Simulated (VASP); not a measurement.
NaCl, 2 atoms in the cell. It takes space group Imm2 (No. 44, orthorhombic). The conventional cell has a = 4.342 Å, b = 4.390 Å, c = 6.175 Å, α = 90.00°, β = 90.00°, γ = 90.00°. Na (site symmetry mm2) has 4 Cl at 2.67 Å within 3.5 Å. Within 3.5 Å of Cl (site symmetry mm2) lie 4 Na at 2.67 Å.  This cell differs from its parent crystal: shear xy strain +1.1%.

* Program: VASP 6.6.1
* Task: single point
* Functional: HSE06
* Potentials or basis: VASP PAW PBE potentials, release 64 (Na_pv, Cl)
* Cutoff: 520 eV
* k mesh: 6 × 6 × 6
* Occupations: gaussian, width 0.01 eV
* Spin: no spin polarisation
* Dipole correction: no
* Grid for exact exchange (PRECFOCK): Normal
* Further INCAR settings: ALGO = Normal; EDIFF = 1e-07; NBANDS = 14
* Share of exact exchange: 0.25
* Screening parameter: 0.2079 1/Å

Potentials or basis: VASP PAW PBE potentials, release 64 (Na_pv, Cl).

Command:

```console
$ cat potpaw_PBE.64/Na_pv/POTCAR potpaw_PBE.64/Cl/POTCAR > POTCAR
$ cp INCAR.step1 INCAR
$ mpirun -np 2 vasp_std > vasp.out
$ cp INCAR.step2 INCAR
$ mpirun -np 2 vasp_std > vasp.out
```

Hardware: 2 MPI ranks on Intel(R) Xeon(R) Platinum 8259CL CPU @ 2.50GHz (Skylake/Cascade Lake) (shared host).

**Question.** Estimate the wall time of this run.

**Answer.** It took 85 min on 2 MPI ranks on Intel(R) Xeon(R) Platinum 8259CL CPU @ 2.50GHz (Skylake/Cascade Lake) (shared host), peak memory 0.32 GiB a rank. Counts: k points 46.
